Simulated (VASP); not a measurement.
# InSb in VASP: further runs, part 2 of 2

VASP 6.6.1. The steps go on from the part before.

### 3 Single point, PBE (volume scaled by 1.06)

File INCAR:

```
  PREC = Accurate
  ENCUT = 520
  EDIFF = 1E-6
  ISMEAR = 0
  SIGMA = 0.1
  LREAL = False
  LASPH = True
  NELM = 100
  ALGO = Normal
  ISIF = 2
  LWAVE = False
  LCHARG = True
  GGA = PE
  LELF = True
  LVHAR = True
  NBANDS = 16
```

File KPOINTS:

```
regular mesh
0
Gamma
  14 14 14
```

File POSCAR:

```
InSb
1.0
    0.0000000000      3.3824708738      3.3824708738
    3.3824708738      0.0000000000      3.3824708738
    3.3824708738      3.3824708738      0.0000000000
In Sb
1 1
Direct
    0.0000000000      0.0000000000      0.0000000000
    0.2500000000      0.2500000000      0.2500000000
```

Potentials or basis: VASP PAW PBE potentials, release 64 (In_d, Sb).

Command:

```sh
$ cat potpaw_PBE.64/In_d/POTCAR potpaw_PBE.64/Sb/POTCAR > POTCAR
$ mpirun -np 1 vasp_std > vasp.out
```

Wall time 2.1 min (1 thread of Intel Xeon 6975P-C, shared host); peak memory 0.29 GiB.

It converged, with:

| Property | Result |
| --- | --- |
| Free energy | -6.9267 eV |
| Pressure | -1.9 GPa |
| Band gap on the k mesh | zero (filled and empty bands touch) |

Levels at points of the mesh, in eV from the Fermi level:
```
           k point  band 5  band 6  band 7  band 8  band 9  band 10  band 11  band 12  band 13  band 14
(0.00, 0.00, 0.00)  -14.41  -10.05   -0.98   -0.08   -0.08    -0.08     2.88     2.88     2.88     5.52
(0.50, 0.00, 0.00)  -14.41   -8.99   -5.16   -0.91   -0.91     0.25     3.69     3.69     6.02     7.48
(0.50, 0.50, 0.00)  -14.40   -8.53   -5.49   -1.95   -1.95     1.28     1.47     7.31     7.31     7.92
```

Caveat: spin-orbit coupling is left out, which moves the levels of the heavy elements.

### 4 Single point, PBE (volume scaled by 1.10)

File INCAR:

```
SYSTEM = InSb
PREC     = Accurate       ! precision mode
ENCUT    = 520            ! plane-wave cutoff, eV
EDIFF    = 1E-6           ! SCF threshold, eV
ISMEAR   = 0              ! smearing method
SIGMA    = 0.1            ! smearing width, eV
LREAL    = .False.        ! projectors in reciprocal space
LASPH    = .True.         ! aspherical terms in the spheres
NELM     = 80             ! most SCF steps
ALGO     = Normal         ! electronic algorithm
ISIF     = 2              ! what is computed and relaxed
LWAVE    = .False.        ! write WAVECAR
LCHARG   = .False.        ! write CHGCAR
GGA      = PE             ! functional
NBANDS   = 16             ! bands
```

File KPOINTS:

```
regular mesh
0
Gamma
  14 14 14
  0 0 0
```

File POSCAR:

```
InSb
1.0
    0.0000000000      3.4244934423      3.4244934423
    3.4244934423      0.0000000000      3.4244934423
    3.4244934423      3.4244934423      0.0000000000
In Sb
1 1
Direct
    0.0000000000      0.0000000000      0.0000000000
    0.2500000000      0.2500000000      0.2500000000
```

Potentials or basis: VASP PAW PBE potentials, release 64 (In_d, Sb).

Command:

```sh
$ cat potpaw_PBE.64/In_d/POTCAR potpaw_PBE.64/Sb/POTCAR > POTCAR
$ mpirun -np 1 vasp_std > vasp.out
```

OUTCAR:

```text
SYSTEM = InSb
   PREC = Accurate
   ENCUT = 520
   EDIFF = 1E-6
   ISMEAR = 0
   LREAL = .False.
   LASPH = .True.
   NELM = 80
   ISIF = 2
   GGA = PE

 ion  position               nearest neighbor table
   1  0.000  0.000  0.000-   2 2.97   2 2.97   2 2.97   2 2.97
   2  0.250  0.250  0.250-   1 2.97   1 2.97   1 2.97   1 2.97

  LATTYP: Found a face centered cubic cell.
 ALAT       =     6.8489868846

  Lattice vectors:

 A1 = (   0.0000000000,   3.4244934423,   3.4244934423)
 A2 = (   3.4244934423,   0.0000000000,   3.4244934423)
 A3 = (   3.4244934423,   3.4244934423,   0.0000000000)

Analysis of symmetry for initial positions (statically):
=====================================================================
 Subroutine PRICEL returns:
 Original cell was already a primitive cell.

 Routine SETGRP: Setting up the symmetry group for a
 face centered cubic supercell.

 Subroutine GETGRP returns: Found 24 space group operations
 (whereof 24 operations were pure point group operations)
 out of a pool of 48 trial point group operations.

[... 156 lines left out ...]
  ext. energy  EPLUGINS =         0.00000000
  ---------------------------------------------------
  free energy    TOTEN  =        -6.88433407 eV

  energy without entropy =       -6.88421128  energy(sigma->0) =       -6.88427268

 E-fermi :   3.5843     XC(G=0):  -7.9921

 val. band max:        3.5021201602   @ k =   0.0000   0.0000   0.0000
 cond. band min:       3.7711693915   @ k =   0.0714   0.0000   0.0000
 fundamental gap:      0.2690492313
 Fermi energy:         3.5842573059

 k-point     1 :       0.0000    0.0000    0.0000
  band No.  band energies     occupation
      1     -10.8327      2.00000
      2     -10.8327      2.00000
      3     -10.8327      2.00000
      4     -10.7852      2.00000
      5     -10.7852      2.00000
      6      -6.2815      2.00000
[... 433 lines left out ...]
      3     -10.8240      2.00000
      4     -10.7875      2.00000
      5     -10.7834      2.00000
      6      -5.7901      2.00000
[... 8 lines left out ...]
     15      11.1795      0.00000
     16      11.5702      0.00000

 [... further k-points ...]
[... 5 lines left out ...]
  --------------------------------------------------------------------------------------
  -------------------------------------------------------------------------------------
  Total       -1.3951855     -1.3951855     -1.3951855      0.0000000      0.0000000     -0.0000000
  in kB      -27.8306608    -27.8306608    -27.8306608      0.0000000      0.0000000     -0.0000000
  external PRESSURE =     -27.8306608 kB  Pullay stress =       0.0000000 kB

 VOLUME and BASIS-vectors are now :
 -----------------------------------------------------------------------------
  energy-cutoff  :      520.00
  volume of cell :       80.32
      direct lattice vectors                 reciprocal lattice vectors
     0.000000000  3.424493442  3.424493442    -0.146006996  0.146006996  0.146006996
     3.424493442  0.000000000  3.424493442     0.146006996 -0.146006996  0.146006996
     3.424493442  3.424493442  0.000000000     0.146006996  0.146006996 -0.146006996

 POSITION                                       TOTAL-FORCE (eV/Angst)
 -----------------------------------------------------------------------------------
      0.00000      0.00000      0.00000         0.000000      0.000000      0.000000
      1.71225      1.71225      1.71225        -0.000000     -0.000000     -0.000000
 -----------------------------------------------------------------------------------
    total drift:                               -0.000000     -0.000000     -0.000000

  FREE ENERGIE OF THE ION-ELECTRON SYSTEM (eV)
  ---------------------------------------------------
  free  energy   TOTEN  =        -6.8843340712 eV

  energy  without entropy=       -6.8842112841  energy(sigma->0) =       -6.88427268
```

Wall time 2 min (1 thread of Intel Xeon 6975P-C, shared host); peak memory 0.3 GiB.

Results:

| Item | Value |
| --- | --- |
| Free energy | -6.8843 eV |
| Pressure | -2.8 GPa |
| Band gap on the k mesh | zero (filled and empty bands touch) |

Caveat: spin-orbit coupling is left out, which moves the levels of the heavy elements.

### 5 Single point, PBE

File INCAR:

```
SYSTEM = InSb
PREC = Accurate
ENCUT = 520
EDIFF = 1E-7
ISMEAR = 0
SIGMA = 0.2
LREAL = .FALSE.
LASPH = .TRUE.
NELM = 100
ALGO = Normal
ISIF = 2
LWAVE = .FALSE.
LCHARG = .TRUE.
GGA = PE
LELF = .TRUE.
LVHAR = .TRUE.
NBANDS = 46
```

File KPOINTS:

```
Automatic mesh
0
G
  6 4 4
  0 0 0
```

File POSCAR:

```
InSb
1.0
   -3.3186842946     -0.0021631463     -3.3253999521
   -3.3111510610     -6.6151506871      3.3139015041
   -3.3160301296      6.6242253006      3.3266391549
In Sb
4 4
Direct
   -0.0011992832     -0.0004254031     -0.0004894065
    0.4979458145      0.5011265279      1.0005607373
    0.5026836502      1.0004328952      0.5011481171
    0.0000381656      0.4985682963      0.4987205396
    0.4993539963      0.8763275274      0.1260534742
   -0.0018327324      0.3746468195      0.1240112769
    0.0026978793      0.8740334174      0.6246645778
    0.5003125096      0.3752899194      0.6253306836
```

Command:

```sh
$ cat potpaw_PBE.64/In_d/POTCAR potpaw_PBE.64/Sb/POTCAR > POTCAR
$ mpirun -np 1 vasp_std > vasp.out
```

Run time: 8.1 min. Hardware: 1 thread of Intel Xeon Platinum 8488C (Sapphire Rapids), shared host; peak memory 0.7 GiB.

Results (log left out):

| Quantity | Value |
| --- | --- |
| Free energy | -27.7934 eV |
| Pressure | 0.0 GPa |
| Largest force | 0.017 eV/Å |

Forces in eV/Å, atoms in the order of the input:
```
In   0.001  0.005 -0.013
In   0.005 -0.003 -0.009
In   0.013  0.006 -0.007
In  -0.005  0.002  0.004
Sb   0.008  0.004 -0.001
Sb  -0.014 -0.007  0.006
Sb   0.000 -0.004  0.010
Sb  -0.009 -0.004  0.011
```

Stress tensor (GPa, compression positive):
```
 0.06  0.03 -0.02
 0.03  0.05 -0.06
-0.02 -0.06  0.01
```

Levels at points of the mesh, in eV from the Fermi level:
```
           k point  band 34  band 35  band 36  band 37  band 38  band 39
(0.00, 0.00, 0.00)    -0.69    -0.11    -0.10    -0.09     0.31     0.32
(0.50, 0.00, 0.00)    -2.55    -1.06    -1.06     1.80     1.80     3.17
(0.00, 0.50, 0.00)    -0.65    -0.63    -0.63     0.61     0.61     1.63
(0.50, 0.50, 0.00)    -1.65    -1.65    -1.65     1.65     1.65     1.66
(0.00, 0.00, 0.50)    -0.64    -0.62    -0.62     0.62     0.62     1.63
(0.50, 0.00, 0.50)    -1.67    -1.65    -1.65     1.64     1.64     1.66
(0.00, 0.50, 0.50)    -1.38    -1.06    -1.06     1.48     1.48     1.78
(0.50, 0.50, 0.50)    -1.01    -1.00    -0.99     0.32     0.33     1.26
```

Caveat: spin-orbit coupling is left out, which moves the levels of the heavy elements.

### 6 Summary

| cell | k mesh | smearing | gap on the mesh (eV) | pressure (GPa) |
| --- | --- | --- | --- | --- |
| a = 4.738 Å, angles 60.0°, 2 atoms | 14 × 14 × 14 | gaussian 0.1 eV | none | -1.0 |
| a = 4.784 Å, angles 60.0°, 2 atoms | 14 × 14 × 14 | gaussian 0.1 eV | none | -1.9 |
| a = 4.843 Å, angles 60.0°, 2 atoms | 14 × 14 × 14 | gaussian 0.1 eV | none | -2.8 |
| a = 4.698, b = 8.106, c = 8.121 Å, angles 109.4, 90.1, 90.0°, 8 atoms | 6 × 4 × 4 | gaussian 0.2 eV | - | 0.0 |

Alike in all rows: task single point; level PBE; potentials or basis VASP PAW PBE potentials, release 64 (In_d, Sb); no spin polarisation; cutoff (eV) 520.

Caveats: spin-orbit coupling is left out, which moves the levels of the heavy elements.

Total energies depend on the potentials used, so only differences within one code and one set of settings carry meaning.
